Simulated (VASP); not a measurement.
# Ni (P6_3/mmc) in VASP: single point with PBE

Aim: the single point of Ni with PBE.

Program: VASP 6.6.1. These are calculated values, not measurements. Logs are shortened: lines on timing, memory, paths and dates and some standing lists are left out, and cuts for length are marked.

## 1. The cell of the first run

Symmetry: P6_3/mmc, No. 194, hexagonal system. The conventional cell has a = 2.679 Å, b = 2.679 Å, c = 4.270 Å, α = 90.00°, β = 90.00°, γ = 120.00°. Within 3.5 Å of Ni (site symmetry -6m2) lie 12 Ni at 2.64 to 2.68 Å.

## 2. Single point, PBE

File INCAR:

```
PREC = Accurate
ENCUT = 520
EDIFF = 1E-6
ISMEAR = -1
SIGMA = 0.1
LREAL = F
LASPH = T
NELM = 60
ALGO = Normal
ISIF = 2
LWAVE = F
LCHARG = T
GGA = PE
LELF = T
LVHAR = T
NBANDS = 17
```

File KPOINTS:

```
regular mesh
0
Gamma
  14 14 8
```

File POSCAR:

```
Ni
1.0
    2.6791780000      0.0000000000      0.0000000000
   -1.3395890000      2.3202380000      0.0000000000
    0.0000000000      0.0000000000      4.2696010000
Ni
2
Direct
    0.3333300000      0.6666700000      0.2500000000
    0.6666600000      0.3333300000      0.7500000000
```

Potentials or basis: VASP PAW PBE potentials, release 64 (Ni).

On the command line:

```bash
cat potpaw_PBE.64/Ni/POTCAR > POTCAR
mpirun -np 1 vasp_std > vasp.out
```

OUTCAR:

```text
PREC = Accurate
   ENCUT = 520
   EDIFF = 1E-6
   ISMEAR = -1
   LREAL = F
   LASPH = T
   NELM = 60
   ISIF = 2
   GGA = PE

 ion  position               nearest neighbor table
   1  0.333  0.667  0.250-   2 2.64   2 2.64   2 2.64   2 2.64   2 2.64   2 2.64
   2  0.667  0.333  0.750-   1 2.64   1 2.64   1 2.64   1 2.64   1 2.64   1 2.64

  LATTYP: Found a hexagonal cell.
 ALAT       =     2.6791780000
 C/A-ratio  =     1.5936234920

  Lattice vectors:

 A1 = (   2.6791780000,   0.0000000000,   0.0000000000)
 A2 = (  -1.3395890000,   2.3202380000,   0.0000000000)
 A3 = (   0.0000000000,   0.0000000000,   4.2696010000)

Analysis of symmetry for initial positions (statically):
=====================================================================
 Subroutine PRICEL returns:
 Original cell was already a primitive cell.

 Routine SETGRP: Setting up the symmetry group for a
 hexagonal supercell.

 Subroutine GETGRP returns: Found  8 space group operations
 (whereof  2 operations were pure point group operations)
 out of a pool of 24 trial point group operations.

The static configuration has the point symmetry C_2 .
 The point group associated with its full space group is D_2h.

Analysis of symmetry for dynamics (positions and initial velocities):
=====================================================================
 Subroutine PRICEL returns:
 Original cell was already a primitive cell.

 Routine SETGRP: Setting up the symmetry group for a
 hexagonal supercell.

 Subroutine GETGRP returns: Found  8 space group operations
 (whereof  2 operations were pure point group operations)
 out of a pool of 24 trial point group operations.

The dynamic configuration has the point symmetry C_2 .
 The point group associated with its full space group is D_2h.

 Subroutine INISYM returns: Found  8 space group operations
 (whereof  2 operations are pure point group operations),
 and found     1 'primitive' translations

----------------------------------------------------------------------------------------

                                     Primitive cell

  volume of cell :      26.5413

  direct lattice vectors                    reciprocal lattice vectors
     2.679178000  0.000000000  0.000000000     0.373248810  0.215495135  0.000000000
    -1.339589000  2.320238000  0.000000000     0.000000000  0.430990269  0.000000000
     0.000000000  0.000000000  4.269601000     0.000000000  0.000000000  0.234213923

  length of vectors
     2.679178000  2.679179551  4.269601000     0.430990519  0.430990269  0.234213923

  position of ions in fractional coordinates (direct lattice)
     0.333330000  0.666670000  0.250000000
     0.666660000  0.333330000  0.750000000

  ion indices of the primitive-cell ions
   primitive index   ion index
                 1           1
                 2           2

----------------------------------------------------------------------------------------

 KPOINTS: regular mesh

Automatic generation of k-mesh.
 Grid dimensions read from file:
 generate k-points for:   14   14    8

 Generating k-lattice:

  Cartesian coordinates                     Fractional coordinates (reciprocal lattice)
     0.026660629  0.015392510  0.000000000     0.071428571  0.000000000  0.000000000
     0.000000000  0.030785019  0.000000000     0.000000000  0.071428571  0.000000000
     0.000000000  0.000000000  0.029276740     0.000000000  0.000000000  0.125000000

  Length of vectors
     0.030785037  0.030785019  0.029276740

  Shift w.r.t. Gamma in fractional coordinates (k-lattice)
     0.000000000  0.000000000  0.000000000

 Subroutine IBZKPT returns following result:
 ===========================================

 Found    285 irreducible k-points:

 Following reciprocal coordinates:
            Coordinates               Weight
  0.000000  0.000000  0.000000      1.000000
  0.071429  0.000000  0.000000      4.000000
  0.000000  0.071429  0.000000      2.000000
  0.142857  0.000000  0.000000      4.000000
  0.000000  0.142857  0.000000      2.000000
  0.214286  0.000000  0.000000      4.000000
[... 16 lines left out ...]
 -0.285714  0.214286  0.000000      4.000000
  0.285714  0.071429  0.000000      4.000000
 [... further k-points ...]
   k-points           NKPTS =    285   k-points in BZ     NKDIM =    285   number of bands    NBANDS=     17
   number of dos      NEDOS =    301   number of ions     NIONS =      2
   total plane-waves  NPLWV =  12800
   dimension x,y,z NGX =    20 NGY =   20 NGZ =   32
   dimension x,y,z NGXF=    40 NGYF=   40 NGZF=   64
   ions per type =               2
   NGX,Y,Z   is equivalent  to a cutoff of  12.41, 12.41, 12.46 a.u.
   NGXF,Y,Z  is equivalent  to a cutoff of  24.82, 24.82, 24.92 a.u.
 SYSTEM =  unknown system
   PREC   = accura    normal or accurate (medium, high low for compatibility)
   ISTART =      0    job   : 0-new  1-cont  2-samecut
   ICHARG =      2    charge: 1-file 2-atom 10-const
   ISPIN  =      1    spin polarized calculation?
   LNONCOLLINEAR =      F non collinear calculations
   LSORBIT =      F    spin-orbit coupling
   LASPH  =      T    aspherical Exc in radial PAW
   ENCUT  =  520.0 eV  38.22 Ry    6.18 a.u.   4.98  4.98  7.94*2*pi/ulx,y,z
   NELM   =     60;   NELMIN=  2; NELMDL= -5     # of ELM steps
   EDIFF  = 0.1E-05   stopping-criterion for ELM
   LREAL  =      F    real-space projection
[... 7 lines left out ...]
   TEBEG  =    0.0;   TEEND  =   0.0 temperature during run
   PSTRESS=    0.0 pullay stress
   NELECT =      20.0000    total number of electrons
   NUPDOWN=      -1.0000    fix difference up-down
   EMIN   =  10.00;   EMAX   =-10.00  energy-range for DOS
   EFERMI =   0.00;   METHOD = LEGACY
   ISMEAR =    -1;   SIGMA  =   0.10  broadening in eV -4-tet -1-fermi 0-gaus
   EFERMI_NEDOS =   21; number of points for ismear=-14 and -15
   IALGO  =     38    algorithm
   IMIX   =      4    mixing-type and parameters
     AMIX     =   0.40;   BMIX     =  1.00
     AMIX_MAG =   1.60;   BMIX_MAG =  1.00
  volume/ion in A,a.u.               =      13.27        89.55
  Fermi-wavevector in a.u.,A,eV,Ry     =   1.489742  2.815204 30.195830  2.219331
  Thomas-Fermi vector in A             =   2.602612
   LORBIT       =      0    0 simple, 1 ext, 2 COOP (PROOUT), +10 PAW based schemes
   GGA     = PE    functional components
[... 5 lines left out ...]
 non-spin polarized calculation
  energy-cutoff  :      520.00
  volume of cell :       26.54
 maximum number of plane-waves:       733
   NGX =  9   NGY =  9   NGZ = 15

 number of electron      19.9999993 magnetization

 Free energy of the ion-electron system (eV)
  ---------------------------------------------------
  ext. energy  EPLUGINS =         0.00000000
  ---------------------------------------------------
  free energy    TOTEN  =       -10.45652695 eV

  energy without entropy =      -10.24008183  energy(sigma->0) =      -10.34830439

 E-fermi :   6.6942     XC(G=0): -12.1193

 val. band max:        6.6941480903   @ k =   0.5000   0.3571   0.2500
 cond. band min:       6.6961504226   @ k =   0.4286   0.0714   0.3750
 fundamental gap:      0.0020023323
 Fermi energy:         6.6941860140

 k-point     1 :       0.0000    0.0000    0.0000
  band No.  band energies     occupation
      1      -0.8905      2.00000
      2       3.2726      2.00000
      3       5.3337      2.00000
      4       5.3337      2.00000
      5       5.3535      2.00000
      6       5.5560      1.99998
[... 9 lines left out ...]
     16      27.5192      0.00000
     17      29.2255      0.00000

 k-point     2 :       0.0714    0.0000    0.0000
  band No.  band energies     occupation
      1      -0.7398      2.00000
      2       3.3598      2.00000
      3       5.2034      2.00000
      4       5.3903      2.00000
      5       5.4653      1.99999
      6       5.5305      1.99998
[... 9 lines left out ...]
     16      26.9730      0.00000
     17      30.2159      0.00000

 k-point     3 :       0.0000    0.0714    0.0000
  band No.  band energies     occupation
      1      -0.7398      2.00000
      2       3.3598      2.00000
      3       5.2034      2.00000
      4       5.3903      2.00000
      5       5.4653      1.99999
      6       5.5305      1.99998
[... 9 lines left out ...]
     16      26.9731      0.00000
     17      30.2160      0.00000

 k-point     4 :       0.1429    0.0000    0.0000
  band No.  band energies     occupation
      1      -0.2946      2.00000
      2       3.5934      2.00000
      3       5.0349      2.00000
      4       5.2909      2.00000
      5       5.4392      1.99999
      6       5.5526      1.99998
[... 9 lines left out ...]
     16      26.2568      0.00000
     17      28.9144      0.00000

 k-point     5 :       0.0000    0.1429    0.0000
  band No.  band energies     occupation
      1      -0.2946      2.00000
      2       3.5934      2.00000
      3       5.0349      2.00000
      4       5.2909      2.00000
      5       5.4392      1.99999
      6       5.5526      1.99998
[... 9 lines left out ...]
     16      26.2568      0.00000
     17      28.9144      0.00000

 k-point     6 :       0.2143    0.0000    0.0000
  band No.  band energies     occupation
      1       0.4202      2.00000
      2       3.8738      2.00000
      3       4.8213      2.00000
      4       4.8739      2.00000
      5       5.3564      2.00000
      6       5.5011      1.99999
[... 9 lines left out ...]
     16      25.4567      0.00000
     17      26.0857      0.00000
[... 281 lines left out ...]
 k-point    21 :       0.2143    0.0714    0.0000
  band No.  band energies     occupation
      1       0.9654      2.00000
      2       4.0234      2.00000
      3       4.6015      2.00000
      4       4.7654      2.00000
      5       5.3454      2.00000
      6       5.3703      2.00000
[... 9 lines left out ...]
     16      24.8308      0.00000
     17      25.4361      0.00000

 k-point    22 :      -0.0714    0.2857    0.0000
  band No.  band energies     occupation
      1       0.9654      2.00000
      2       4.0234      2.00000
      3       4.6015      2.00000
      4       4.7654      2.00000
      5       5.3454      2.00000
      6       5.3703      2.00000
[... 9 lines left out ...]
     16      24.8308      0.00000
     17      25.4361      0.00000

 k-point    23 :      -0.2857    0.2143    0.0000
  band No.  band energies     occupation
      1       0.9654      2.00000
      2       4.0234      2.00000
      3       4.6015      2.00000
      4       4.7654      2.00000
      5       5.3454      2.00000
      6       5.3703      2.00000
[... 9 lines left out ...]
     16      24.8308      0.00000
     17      25.4361      0.00000

 k-point    24 :       0.2857    0.0714    0.0000
  band No.  band energies     occupation
      1       1.9468      2.00000
      2       4.0587      2.00000
      3       4.3101      2.00000
      4       4.7438      2.00000
      5       5.2712      2.00000
      6       5.3996      2.00000
[... 9 lines left out ...]
     16      22.3405      0.00000
     17      22.8894      0.00000

 [... further k-points ...]

------------------------ aborting loop because EDIFF is reached ----------------------------------------

  FORCE on cell =-STRESS in cart. coord.  units (eV):
  Direction    XX          YY          ZZ          XY          YZ          ZX
  --------------------------------------------------------------------------------------
  -------------------------------------------------------------------------------------
  Total       -4.0537496     -4.0537555     -3.5974306      0.0000000     -0.0000000      0.0000000
  in kB     -244.7068360   -244.7071921   -217.1608913      0.0000000     -0.0000000      0.0000000
  external PRESSURE =    -235.5249731 kB  Pullay stress =       0.0000000 kB

 VOLUME and BASIS-vectors are now :
 -----------------------------------------------------------------------------
  energy-cutoff  :      520.00
  volume of cell :       26.54
      direct lattice vectors                 reciprocal lattice vectors
     2.679178000  0.000000000  0.000000000     0.373248810  0.215495135  0.000000000
    -1.339589000  2.320238000  0.000000000     0.000000000  0.430990269  0.000000000
     0.000000000  0.000000000  4.269601000     0.000000000  0.000000000  0.234213923

 POSITION                                       TOTAL-FORCE (eV/Angst)
 -----------------------------------------------------------------------------------
     -0.00001      1.54683      1.06740         0.000000     -0.000017      0.000000
      1.33958      0.77340      3.20220         0.000000      0.000017     -0.000000
 -----------------------------------------------------------------------------------
    total drift:                                0.000000      0.000000      0.000000

  FREE ENERGIE OF THE ION-ELECTRON SYSTEM (eV)
  ---------------------------------------------------
  free  energy   TOTEN  =       -10.4565269543 eV

  energy  without entropy=      -10.2400818341  energy(sigma->0) =      -10.34830439
```

Wall time 41 s (1 thread of Intel Xeon 6975P-C (Granite Rapids), shared host); peak memory 0.22 GiB.

Results:

```
Free energy            : -10.4565 eV
Pressure               : -23.6 GPa
Band gap on the k mesh : zero (band 10 reaches 6.72 eV, above the bottom of band 11 at 6.32 eV)
```

Levels at points of the mesh, in eV from the Fermi level:
| k point | band 6 | band 7 | band 8 | band 9 | band 10 | band 11 | band 12 | band 13 | band 14 | band 15 |
| --- | --- | --- | --- | --- | --- | --- | --- | --- | --- | --- |
| (0.00, 0.00, 0.00) | -1.14 | -1.14 | -0.94 | -0.94 | -0.15 | -0.15 | 0.39 | 5.08 | 20.62 | 20.82 |
| (0.50, 0.00, 0.00) | -1.32 | -1.09 | -0.10 | 0.01 | 0.01 | 1.27 | 2.65 | 8.48 | 8.85 | 11.29 |
| (0.00, 0.50, 0.00) | -1.32 | -1.09 | -0.10 | 0.01 | 0.01 | 1.27 | 2.65 | 8.48 | 8.85 | 11.29 |
| (0.00, 0.00, 0.50) | -1.42 | -1.42 | -1.42 | -0.37 | -0.37 | -0.37 | -0.37 | 13.34 | 13.34 | 21.27 |
| (0.50, 0.00, 0.50) | -0.84 | -0.37 | -0.37 | -0.03 | -0.03 | 1.60 | 1.60 | 5.69 | 5.69 | 15.83 |
| (0.00, 0.50, 0.50) | -0.84 | -0.37 | -0.37 | -0.03 | -0.03 | 1.60 | 1.60 | 5.69 | 5.69 | 15.83 |

Caveat: the run has no spin polarisation.
